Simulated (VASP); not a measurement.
# Al2O3 (P1) in VASP: notebook

The runs below take Al2O3 through single point, with LDA.

Program: VASP 6.6.1. These are calculated values, not measurements. Logs are shortened: lines on timing, memory, paths and dates and some standing lists are left out, and cuts for length are marked.

## (1) The cell of the first run

The typed cell holds 5 atoms: a = 6.021 Å, b = 6.021 Å, c = 6.021 Å, α = 28.87°, β = 28.87°, γ = 28.87°.

## (2) Single point, LDA

Input file INCAR:

```
SYSTEM = Al2O3
  ALGO = Normal
  EDIFF = 1E-6
  ENCUT = 600
  GGA_COMPAT = .FALSE.
  ISIF = 2
  ISMEAR = 0
  LASPH = .TRUE.
  LCHARG = .TRUE.
  LELF = .TRUE.
  LREAL = .FALSE.
  LVHAR = .TRUE.
  LWAVE = .FALSE.
  NBANDS = 20
  NELM = 120
  PREC = Accurate
  SIGMA = 0.01
```

Input file KPOINTS:

```
k-points
0
G
  5 5 5
  0 0 0
```

Input file POSCAR:

```
Al2O3
1.0
    1.5008430000      0.8665120000      5.7667140000
   -1.5008430000      0.8665120000      5.7667140000
    0.0000000000     -1.7330250000      5.7667140000
Al O
2 3
Direct
    0.8177310714      0.8002889425      0.8009207180
    0.3126852179      0.3231079830      0.2966163176
    0.9688953769      0.9729939568      0.9745649534
    0.3821061222      0.4407750702      0.4261542850
    0.2041747347      0.1532457871      0.2099083161
```

Potentials or basis: VASP PAW LDA potentials, release 64 (Al, O).

The run is started by

```bash
$ cat potpaw_LDA.64/Al/POTCAR potpaw_LDA.64/O/POTCAR > POTCAR
$ mpirun -np 1 vasp_std > vasp.out
```

OUTCAR:

```text
SYSTEM = Al2O3
   EDIFF = 1E-6
   ENCUT = 600
   ISIF = 2
   ISMEAR = 0
   LASPH = .TRUE.
   LREAL = .FALSE.
   NELM = 120
   PREC = Accurate

 ion  position               nearest neighbor table
   1  0.818  0.800  0.801-   5 1.87   4 1.89   5 1.93   5 2.00   4 2.03   4 2.06   2 3.29   2 3.29
                             2 3.32
   2  0.313  0.323  0.297-   3 1.71   3 1.72   3 1.78   4 1.83   5 2.11   1 3.29   1 3.29   1 3.32

   3  0.969  0.973  0.975-   2 1.71   2 1.72   2 1.78
   4  0.382  0.441  0.426-   2 1.83   1 1.89   1 2.03   1 2.06
   5  0.204  0.153  0.210-   1 1.87   1 1.93   1 2.00   2 2.11

  LATTYP: Found a trigonal (rhomboedric) cell.
 ALAT       =     6.0214917682
 COS(alpha) =     0.8757511207

  Lattice vectors:

 A1 = (   1.5008430000,   0.8665120000,   5.7667140000)
 A2 = (  -1.5008430000,   0.8665120000,   5.7667140000)
 A3 = (   0.0000000000,  -1.7330250000,   5.7667140000)

Analysis of symmetry for initial positions (statically):
=====================================================================
 Subroutine PRICEL returns:
 Original cell was already a primitive cell.

 Routine SETGRP: Setting up the symmetry group for a
 trigonal (rhombohedral) supercell.

 Subroutine GETGRP returns: Found  1 space group operations
 (whereof  1 operations were pure point group operations)
 out of a pool of 12 trial point group operations.

The static configuration has the point symmetry C_1 .

Analysis of symmetry for dynamics (positions and initial velocities):
=====================================================================
 Subroutine PRICEL returns:
 Original cell was already a primitive cell.

 Routine SETGRP: Setting up the symmetry group for a
 trigonal (rhombohedral) supercell.

 Subroutine GETGRP returns: Found  1 space group operations
 (whereof  1 operations were pure point group operations)
 out of a pool of 12 trial point group operations.

The dynamic configuration has the point symmetry C_1 .

 Subroutine INISYM returns: Found  1 space group operations
 (whereof  1 operations are pure point group operations),
 and found     1 'primitive' translations

----------------------------------------------------------------------------------------

                                     Primitive cell

  volume of cell :      44.9976

  direct lattice vectors                    reciprocal lattice vectors
     1.500843000  0.866512000  5.766714000     0.333146105  0.192341944  0.057803005
    -1.500843000  0.866512000  5.766714000    -0.333146105  0.192341944  0.057803005
     0.000000000 -1.733025000  5.766714000     0.000000000 -0.384683888  0.057802972

  length of vectors
     6.021491768  6.021491768  6.021492008     0.389002491  0.389002491  0.389002413

  position of ions in fractional coordinates (direct lattice)
     0.817731071  0.800288943  0.800920718
     0.312685218  0.323107983  0.296616318
     0.968895377  0.972993957  0.974564953
     0.382106122  0.440775070  0.426154285
     0.204174735  0.153245787  0.209908316

  ion indices of the primitive-cell ions
   primitive index   ion index
                 1           1
                 2           2
                 3           3
                 4           4
                 5           5

----------------------------------------------------------------------------------------

 KPOINTS: k-points

Automatic generation of k-mesh.
 Grid dimensions read from file:
 generate k-points for:    5    5    5

 Generating k-lattice:

  Cartesian coordinates                     Fractional coordinates (reciprocal lattice)
     0.066629221  0.038468389  0.011560601     0.200000000  0.000000000  0.000000000
    -0.066629221  0.038468389  0.011560601     0.000000000  0.200000000  0.000000000
     0.000000000 -0.076936778  0.011560594    -0.000000000 -0.000000000  0.200000000

  Length of vectors
     0.077800498  0.077800498  0.077800483

  Shift w.r.t. Gamma in fractional coordinates (k-lattice)
     0.000000000  0.000000000  0.000000000

 Subroutine IBZKPT returns following result:
 ===========================================

 Found     63 irreducible k-points:

 Following reciprocal coordinates:
            Coordinates               Weight
  0.000000  0.000000  0.000000      1.000000
  0.200000  0.000000  0.000000      2.000000
  0.000000  0.200000  0.000000      2.000000
 -0.000000 -0.000000  0.200000      2.000000
  0.400000  0.000000 -0.000000      2.000000
  0.000000  0.400000 -0.000000      2.000000
[... 16 lines left out ...]
 -0.200000  0.200000  0.000000      2.000000
  0.200000  0.000000 -0.200000      2.000000
 [... further k-points ...]
   k-points           NKPTS =     63   k-points in BZ     NKDIM =     63   number of bands    NBANDS=     20
   number of dos      NEDOS =    301   number of ions     NIONS =      5
   total plane-waves  NPLWV = 110592
   dimension x,y,z NGX =    48 NGY =   48 NGZ =   48
   dimension x,y,z NGXF=    96 NGYF=   96 NGZF=   96
   ions per type =               2   3
   NGX,Y,Z   is equivalent  to a cutoff of  13.25, 13.25, 13.25 a.u.
   NGXF,Y,Z  is equivalent  to a cutoff of  26.50, 26.50, 26.50 a.u.
 SYSTEM =  Al2O3
   PREC   = accura    normal or accurate (medium, high low for compatibility)
   ISTART =      0    job   : 0-new  1-cont  2-samecut
   ICHARG =      2    charge: 1-file 2-atom 10-const
   ISPIN  =      1    spin polarized calculation?
   LNONCOLLINEAR =      F non collinear calculations
   LSORBIT =      F    spin-orbit coupling
   LASPH  =      T    aspherical Exc in radial PAW
   ENCUT  =  600.0 eV  44.10 Ry    6.64 a.u.  12.03 12.03 12.03*2*pi/ulx,y,z
   NELM   =    120;   NELMIN=  2; NELMDL= -5     # of ELM steps
   EDIFF  = 0.1E-05   stopping-criterion for ELM
   LREAL  =      F    real-space projection
[... 7 lines left out ...]
   TEBEG  =    0.0;   TEEND  =   0.0 temperature during run
   PSTRESS=    0.0 pullay stress
   NELECT =      24.0000    total number of electrons
   NUPDOWN=      -1.0000    fix difference up-down
   EMIN   =  10.00;   EMAX   =-10.00  energy-range for DOS
   EFERMI =   0.00;   METHOD = LEGACY
   ISMEAR =     0;   SIGMA  =   0.01  broadening in eV -4-tet -1-fermi 0-gaus
   EFERMI_NEDOS =   21; number of points for ismear=-14 and -15
   IALGO  =     38    algorithm
   IMIX   =      4    mixing-type and parameters
     AMIX     =   0.40;   BMIX     =  1.00
     AMIX_MAG =   1.60;   BMIX_MAG =  1.00
  volume/ion in A,a.u.               =       9.00        60.73
  Fermi-wavevector in a.u.,A,eV,Ry     =   1.327645  2.508886 23.982196  1.762642
  Thomas-Fermi vector in A             =   2.456942
   LORBIT       =      0    0 simple, 1 ext, 2 COOP (PROOUT), +10 PAW based schemes
   GGA     = CA    functional components
   LHFCALC =     F    Hartree Fock is set to
   AEXX    =    0.0000 exact exchange contribution
   IVDW    =     0    specifies the selected vdW correction
   LEPSILON=     F    determine dielectric tensor
   LRPA    =     F    only Hartree local field effects (RPA)
 non-spin polarized calculation
 Gauss-broadening in eV      SIGMA  =   0.01
  energy-cutoff  :      600.00
  volume of cell :       45.00
 maximum number of plane-waves:      1518
   NGX = 23   NGY = 23   NGZ = 23

 number of electron      24.0000000 magnetization

 Free energy of the ion-electron system (eV)
  ---------------------------------------------------
  ext. energy  EPLUGINS =         0.00000000
  ---------------------------------------------------
  free energy    TOTEN  =       -40.77384727 eV

  energy without entropy =      -40.77384727  energy(sigma->0) =      -40.77384727

 E-fermi :   6.1589     XC(G=0): -11.8275

 val. band max:        6.0587329268   @ k =   0.0000   0.0000   0.0000
 cond. band min:      10.1628130592   @ k =   0.0000   0.0000   0.0000
 fundamental gap:      4.1040801324
 Fermi energy:         6.1588841892

 k-point     1 :       0.0000    0.0000    0.0000
  band No.  band energies     occupation
      1     -13.6473      2.00000
      2     -11.8989      2.00000
      3     -10.5428      2.00000
      4       0.9858      2.00000
      5       1.5397      2.00000
      6       1.9562      2.00000
[... 12 lines left out ...]
     19      19.3333      0.00000
     20      20.3576      0.00000

 k-point     2 :       0.2000    0.0000    0.0000
  band No.  band energies     occupation
      1     -13.2454      2.00000
      2     -11.6686      2.00000
      3     -10.3892      2.00000
      4       0.0470      2.00000
      5       1.0998      2.00000
      6       1.8275      2.00000
[... 12 lines left out ...]
     19      19.4786      0.00000
     20      20.2158      0.00000

 k-point     3 :       0.0000    0.2000    0.0000
  band No.  band energies     occupation
      1     -13.2391      2.00000
      2     -11.6596      2.00000
      3     -10.4165      2.00000
      4       0.0512      2.00000
      5       0.9770      2.00000
      6       1.8577      2.00000
[... 12 lines left out ...]
     19      19.3084      0.00000
     20      20.4037      0.00000

 k-point     4 :      -0.0000   -0.0000    0.2000
  band No.  band energies     occupation
      1     -13.2423      2.00000
      2     -11.6682      2.00000
      3     -10.4006      2.00000
      4       0.0865      2.00000
      5       1.0400      2.00000
      6       1.7328      2.00000
[... 12 lines left out ...]
     19      19.3983      0.00000
     20      20.1464      0.00000

 k-point     5 :       0.4000    0.0000   -0.0000
  band No.  band energies     occupation
      1     -12.4429      2.00000
      2     -11.2179      2.00000
      3     -10.2609      2.00000
      4      -1.3818      2.00000
      5       0.2148      2.00000
      6       1.1323      2.00000
[... 12 lines left out ...]
     19      19.8593      0.00000
     20      21.0328      0.00000

 k-point     6 :       0.0000    0.4000   -0.0000
  band No.  band energies     occupation
      1     -12.4180      2.00000
      2     -11.1287      2.00000
      3     -10.4248      2.00000
      4      -1.2734      2.00000
      5       0.2214      2.00000
      6       0.9606      2.00000
[... 12 lines left out ...]
     19      19.4576      0.00000
     20      20.7973      0.00000

 k-point     7 :      -0.0000   -0.0000    0.4000
  band No.  band energies     occupation
      1     -12.4276      2.00000
      2     -11.2004      2.00000
      3     -10.3243      2.00000
      4      -1.2701      2.00000
      5       0.1601      2.00000
      6       1.0694      2.00000
[... 12 lines left out ...]
     19      19.5660      0.00000
     20      20.7702      0.00000
[... 277 lines left out ...]
 k-point    20 :      -0.2000    0.4000   -0.0000
  band No.  band energies     occupation
      1     -12.1445      2.00000
      2     -10.8805      2.00000
      3     -10.4936      2.00000
      4      -1.1198      2.00000
      5       0.0037      2.00000
      6       0.6439      2.00000
[... 12 lines left out ...]
     19      19.4954      0.00000
     20      20.0777      0.00000

 k-point    21 :       0.2000    0.0000   -0.4000
  band No.  band energies     occupation
      1     -12.1483      2.00000
      2     -10.9838      2.00000
      3     -10.3712      2.00000
      4      -1.1079      2.00000
      5      -0.1663      2.00000
      6       0.6876      2.00000
[... 12 lines left out ...]
     19      19.6486      0.00000
     20      20.1417      0.00000

 k-point    22 :      -0.0000   -0.2000    0.4000
  band No.  band energies     occupation
      1     -12.1489      2.00000
      2     -10.9753      2.00000
      3     -10.3811      2.00000
      4      -1.0835      2.00000
      5      -0.1492      2.00000
      6       0.6641      2.00000
[... 12 lines left out ...]
     19      19.4816      0.00000
     20      20.1705      0.00000

 k-point    23 :      -0.2000    0.2000    0.0000
  band No.  band energies     occupation
      1     -12.6272      2.00000
      2     -11.2674      2.00000
      3     -10.3200      2.00000
      4      -0.7628      2.00000
      5       0.4614      2.00000
      6       0.5982      2.00000
[... 12 lines left out ...]
     19      18.7072      0.00000
     20      20.4678      0.00000

 k-point    24 :       0.2000    0.0000   -0.2000
  band No.  band energies     occupation
      1     -12.6320      2.00000
      2     -11.2985      2.00000
      3     -10.2742      2.00000
      4      -0.7188      2.00000
      5       0.3724      2.00000
      6       0.6573      2.00000
[... 12 lines left out ...]
     19      19.1130      0.00000
     20      20.5348      0.00000

 [... further k-points ...]
[... 5 lines left out ...]
  --------------------------------------------------------------------------------------
  -------------------------------------------------------------------------------------
  Total        0.1738110     -0.9489132      0.4076933     -0.7120487      0.1571061     -0.4875541
  in kB        6.1886829    -33.7868268     14.5162509    -25.3530716      5.5938894    -17.3597605
  external PRESSURE =      -4.3606310 kB  Pullay stress =       0.0000000 kB

 VOLUME and BASIS-vectors are now :
 -----------------------------------------------------------------------------
  energy-cutoff  :      600.00
  volume of cell :       45.00
      direct lattice vectors                 reciprocal lattice vectors
     1.500843000  0.866512000  5.766714000     0.333146105  0.192341944  0.057803005
    -1.500843000  0.866512000  5.766714000    -0.333146105  0.192341944  0.057803005
     0.000000000 -1.733025000  5.766714000     0.000000000 -0.384683888  0.057802972

 POSITION                                       TOTAL-FORCE (eV/Angst)
 -----------------------------------------------------------------------------------
      0.02618      0.01402     13.94934        -0.227031     -0.603376      0.231016
     -0.01564      0.03688      5.37694         0.318068     -1.183141     -0.784817
     -0.00615     -0.00628     16.81836        -0.359139      0.919667     -0.453073
     -0.08805     -0.02550      7.20283         1.023180      0.198970      0.006923
      0.07644     -0.05407      3.27162        -0.755078      0.667881      0.999952
 -----------------------------------------------------------------------------------
    total drift:                               -0.000052     -0.000006     -0.000112

  FREE ENERGIE OF THE ION-ELECTRON SYSTEM (eV)
  ---------------------------------------------------
  free  energy   TOTEN  =       -40.7738472661 eV

  energy  without entropy=      -40.7738472661  energy(sigma->0) =      -40.77384727
```

It took 2.3 min on 1 thread of Intel Xeon 8481C, shared host; peak memory 0.27 GiB.

Results:

```yaml
Free_energy: -40.7738 eV
Pressure: -0.4 GPa
Largest_force: 1.455 eV/Å
Band_gap_on_the_k_mesh: 4.10 eV
```

Forces on the atoms (eV/Å):
```
Al  -0.227 -0.603  0.231
Al   0.318 -1.183 -0.785
O   -0.359  0.920 -0.453
O    1.023  0.199  0.007
O   -0.755  0.668  1.000
```

Levels at points of the mesh, in eV from the valence-band top:
```tsv
k point	band 9	band 10	band 11	band 12	band 13	band 14	band 15	band 16
(0.00, 0.00, 0.00)	-2.03	-1.37	-0.79	0.00	4.10	7.41	7.67	12.05
```

Caveat: the k points lie up to 0.49 Å⁻¹ apart; forces of over 1 eV/Å act on the atoms, so gaps and moduli don't describe the material at rest. A k mesh can miss the band edges.

## (3) Single point, LDA

Input file INCAR:

```
PREC = Accurate
ENCUT = 600
EDIFF = 1E-6
ISMEAR = 0
SIGMA = 0.01
LREAL = False
LASPH = True
NELM = 120
ALGO = Normal
ISIF = 2
LWAVE = False
LCHARG = True
GGA = CA
LELF = True
LVHAR = True
NBANDS = 20
GGA_COMPAT = False
```

Input file KPOINTS:

```
regular mesh
0
Gamma
  5 5 5
```

Input file POSCAR:

```
Al2O3
1.0
    1.5008430000      0.8665120000      5.7667140000
   -1.5008430000      0.8665120000      5.7667140000
    0.0000000000     -1.7330250000      5.7667140000
Al O
2 3
Direct
    0.8179248439      0.7993114110      0.8015378792
    0.3086678382      0.3243131233      0.3002348254
    0.9754318149      0.9731893530      0.9670507712
    0.3814656732      0.4402520883      0.4263874840
    0.2047268992      0.1531894596      0.2100463572
```

Potentials or basis: VASP PAW LDA potentials, release 64 (Al, O).

The run is started by

```bash
$ cat potpaw_LDA.64/Al/POTCAR potpaw_LDA.64/O/POTCAR > POTCAR
$ mpirun -np 1 vasp_std > vasp.out
```

It took 2.5 min on 1 thread of Intel Xeon 8481C, shared host; peak memory 0.27 GiB.

The run converged. Its results:

- Free energy: -40.7829 eV
- Pressure: -0.5 GPa
- Largest force: 1.343 eV/Å
- Band gap on the k mesh: 4.10 eV

Forces in eV/Å, atoms in the order of the input:
```
Al  -0.229 -0.584  0.322
Al   0.776 -0.576 -0.932
O   -0.819  0.268 -0.406
O    1.014  0.231  0.180
O   -0.742  0.660  0.836
```

Stress tensor (GPa, compression positive):
```
-1.96 -3.93 -1.61
-3.93 -1.70  0.60
-1.61  0.60  2.04
```

Levels at points of the mesh, in eV from the valence-band top:
```csv
k point,band 8,band 9,band 10,band 11,band 12,band 13,band 14,band 15,band 16,band 17
"(0.00, 0.00, 0.00)",-2.05,-2.03,-1.37,-0.81,0.00,4.10,7.41,7.66,12.06,12.32
```

Caveat: the k points lie up to 0.49 Å⁻¹ apart; forces of over 1 eV/Å act on the atoms, so gaps and moduli don't describe the material at rest.
